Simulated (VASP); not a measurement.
Input of a VASP 6.6.1 run:

INCAR

```
SYSTEM = Hf8HO16
ALGO = Normal
EDIFF = 1E-6
ENCUT = 520
GGA = PE
GGA_COMPAT = .False.
ISIF = 2
ISMEAR = -1
LASPH = .True.
LCHARG = .False.
LREAL = .False.
LWAVE = .False.
NBANDS = 106
NELECT = 176.0
NELM = 120
PREC = Accurate
SIGMA = 0.01
```

KPOINTS

```
k-points
0
Gamma
  1 1 1
  0 0 0
```

File POSCAR:

```
Hf8HO16
1.0
   -3.6047748000      3.6047748000      5.2647067900
    3.6047748000     -3.6047748000      5.2647067900
    3.6047748000      3.6047748000     -5.2647067900
Hf O H
8 16 1
Direct
    0.0150439408     -0.0050990029      0.5462611899
    0.0207737284      0.5604699197      0.0448165067
    0.5328446442      0.0423685420      0.0448062347
    0.5288077072      0.5001356540      0.5644262861
    0.0456163920      0.0173385509      0.0429759386
    0.0024867199      0.5106570632      0.5458831429
    0.4994047002      0.0139365862      0.5477774387
    0.5523915298      0.5291744531      0.0499192356
   -0.0309760343      0.3004848457      0.6487559437
    0.1169051442      0.9105696579      0.2888504957
    0.6073321855      0.4086319940      0.2860058099
    0.4769414710      0.8029286133      0.6559266167
    0.3763797006      0.1706843769      0.7886946659
    0.3431693450      0.6704975892      0.1461232474
    0.8549868587      0.1846533529      0.1545125561
    0.8799600344      0.6693074125      0.7922239576
    0.1814335915      0.3446827636      0.1407807439
    0.1718797078      0.8786615512      0.7920705173
    0.6733825879      0.3751854121      0.7912863515
    0.6818725754      0.8421435727      0.1466972025
    0.4079845945      0.1192256756      0.2904547602
    0.3053632112      0.4725666344      0.6503014926
    0.8021955919     -0.0341043271      0.6480275665
    0.9145336950      0.6143659156      0.2889108626
    0.2926336563      0.3418946840      0.1023877220
```

Potentials or basis: VASP PAW PBE potentials, release 64 (Hf_pv, O, H).

The run is started by

```sh
$ cat potpaw_PBE.64/Hf_pv/POTCAR potpaw_PBE.64/O/POTCAR potpaw_PBE.64/H/POTCAR > POTCAR
$ mpirun -np 1 vasp_gam > vasp.out
```

Question: Estimate the largest force.

Answer: 0.135 eV/Å.

Forces in eV/Å, atoms in the order of the input:
```
Hf  -0.015  0.002 -0.037
Hf   0.025 -0.036  0.049
Hf  -0.019 -0.007  0.028
Hf   0.020  0.053 -0.043
Hf  -0.027  0.022  0.001
Hf  -0.004  0.016 -0.040
Hf   0.014  0.004 -0.037
Hf  -0.005  0.002  0.047
O   -0.036  0.022  0.047
O   -0.042  0.012 -0.015
O   -0.027  0.013 -0.009
O   -0.013  0.027  0.042
O   -0.022  0.023  0.014
O   -0.025  0.023 -0.039
O   -0.021  0.036 -0.040
O   -0.006  0.036 -0.012
O    0.067 -0.057 -0.102
O    0.031 -0.024  0.015
O    0.034 -0.038  0.036
O    0.029 -0.032 -0.042
O    0.024 -0.019 -0.019
O    0.018 -0.029  0.044
O    0.025 -0.034  0.042
O    0.024 -0.037 -0.005
H   -0.048  0.024  0.075
```

Caveat: the k points lie up to 1.06 Å⁻¹ apart, too coarse for converged energies, forces and pressures; the cell carries a net charge on a neutralising background, which shifts energy and pressure.

Cost: the PBE single point behind this (25 atoms in its input) took 70 s (wall time) on one MPI rank of Intel Xeon 8481C. The host was shared with other jobs.
